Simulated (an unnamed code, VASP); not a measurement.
## One calculation of Sc2NbAl3V6N12, two programs

```
N Al Sc V Nb
1.0
    -4.21949   -4.18136    0.03382
    -0.03554    4.18305    4.22260
    -4.18019    4.17599   -4.18008
N Al Sc V Nb
12 3 2 6 1
Cartesian
  -4.1326 4.1626 -1.9555
  -6.3251 2.0569 -2.1458
  -4.2124 2.1282 0.0339
  -2.2219 4.1893 0.1545
  -2.1077 2.1904 2.1565
  -4.3492 -0.0057 2.0932
  -4.2363 6.1783 0.0404
  -6.2303 4.1897 0.1223
  -4.1831 4.2273 2.0907
  -2.1942 2.0668 -2.0658
  -2.1661 -0.0088 -0.0649
  -4.1122 -2.0653 0.0401
  -6.2508 6.2662 0.0265
  -4.2576 4.2326 0.0189
  -2.1593 4.1932 2.1964
  -8.3714 4.1076 0.1395
  -2.1363 0.0186 2.0871
  -6.2477 0.0633 -1.8976
  -4.3173 1.9947 -1.9198
  -4.3646 -0.0286 -0.0215
  -1.9746 2.2310 -0.0024
  -4.2181 -2.0544 2.0245
  -6.2705 1.9615 -0.0765
  -4.3448 2.1395 2.1659
```

Alike in both runs: functional PBE; k mesh 4 × 4 × 3; occupations gaussian, width 0.1 eV; no spin polarisation.

The unnamed code relaxed the structure, and its values are those at the end. VASP's run is a single point on that final structure, the one shown.

|  | VASP | unnamed code |
| --- | --- | --- |
| version | VASP 6.6.1 | unnamed code |
| potentials or method | VASP PAW PBE potentials, release 64 (N, Al, Sc_sv, V_sv, Nb_sv) | scalar-relativistic, plane waves, PAW |
| plane-wave cutoff (eV) | 520 | 420 |
| valence electrons in the cell | 182 | 182 |

|  | VASP | unnamed code | unnamed code less VASP |
| --- | --- | --- | --- |
| gap on the k mesh at the Fermi level (eV) | none | none | - |
| pressure (GPa) | 0.5 | 0.0 | -0.47 |
| rms of the force components (eV/Å) | 0.027 | 0.008 | -0.0192 |

A gap of «none» marks a metal or a gap that the smearing closes.

Run times:

|  | unnamed code | VASP |
| --- | --- | --- |
| wall time | 75 s | not given |
| run on | 4 threads | 1 core |
| processor | Intel Xeon 6975P-C (Granite Rapids) | Intel Xeon 8259CL |
| launch command | `dft run input.yaml --threads 4 --pin off --max-ram 9216MiB --backend cpu --events-out ev --progress --plain --runs-dir out` | `mpirun -np 1 vasp_std > vasp.out` |

Each time is that of a single run on a host shared with other jobs, which can slow it. The unnamed code's time covers its whole relaxation, of 6 steps. The unnamed code was a development build.
